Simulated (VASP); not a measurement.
Here is a VASP 6.6.1 calculation.

Contents of INCAR:

```
SYSTEM = LiCa4B3CN5
PREC = Accurate ; ENCUT = 520
EDIFF = 1E-6 ; ISMEAR = 1
SIGMA = 0.15 ; LREAL = .FALSE.
LASPH = .TRUE. ; NELM = 100
ALGO = Normal ; ISIF = 2
LWAVE = .FALSE. ; LCHARG = .TRUE.
GGA = PE ; LELF = .TRUE.
LVHAR = .TRUE. ; NBANDS = 54
```

Contents of KPOINTS:

```
Automatic mesh
0
G
  3 3 3
  0 0 0
```

The input POSCAR:

```
LiCa4B3CN5
1.0
   -3.5399390000      3.5346140000      3.5272580000
    3.5407830000     -3.5502570000      3.5437460000
    3.5310650000      3.5413830000     -3.5429020000
B Li Ca N C
3 1 4 5 1
Direct
    1.0128255564      0.5140722391      0.4998770746
    0.4874490701     -0.0236646683      0.4937593698
    0.5036874143      0.5053804017      0.9977064673
    1.0229083798      0.0069581964      0.0123378651
    0.4913169349      0.4930150979      0.5044663584
    0.4918972568     -0.0069163521      0.9930855380
    0.9843795088      0.0016593949      0.4926176257
    0.9908822545      0.4983562768      0.9926600910
    0.0103460702      0.3231717994      0.2978614791
    0.3114338016      0.9886504223      0.3143782548
    0.9922415495      0.6882676104      0.6882850653
    0.7121119066      0.0180057857      0.6951271445
    0.7292533701      0.7190666531      0.0158735295
    0.3125788518      0.3190957436      0.0172540817
```

Potentials or basis: VASP PAW PBE potentials, release 64 (B, Li_sv, Ca_sv, N, C).

Command:

```sh
$ cat potpaw_PBE.64/B/POTCAR potpaw_PBE.64/Li_sv/POTCAR potpaw_PBE.64/Ca_sv/POTCAR potpaw_PBE.64/N/POTCAR potpaw_PBE.64/C/POTCAR > POTCAR
$ mpirun -np 1 vasp_std > vasp.out
```

Estimate the largest force.

4.845 eV/Å.

What does it give for the band gap on the k mesh?

Zero (an odd number of electrons rules out a gap without spin polarisation).

Forces in eV/Å, atoms in the order of the input:
```
B   -0.652 -0.408 -0.612
B    0.476  2.932  1.250
B    0.340  0.593  4.218
Li   0.040 -0.352 -0.192
Ca  -0.078  0.348  0.486
Ca   0.087  0.256  0.390
Ca  -0.077  0.429  0.133
Ca  -0.014  0.130  0.080
N    2.194  0.440 -0.518
N    0.034 -1.832 -0.081
N   -1.334  0.204  0.516
N   -0.225 -1.569 -1.404
N   -0.078 -1.104 -4.717
C   -0.712 -0.065  0.450
```

Caveat: the k points lie up to 0.42 Å⁻¹ apart, too coarse for converged energies and pressures of a metal.

Time and hardware: the PBE single point behind this (14 atoms in its input) needed 2.8 min (wall time) on one MPI rank of Intel Xeon Platinum 8259CL (Skylake/Cascade Lake). The host was shared, so the time is rough.
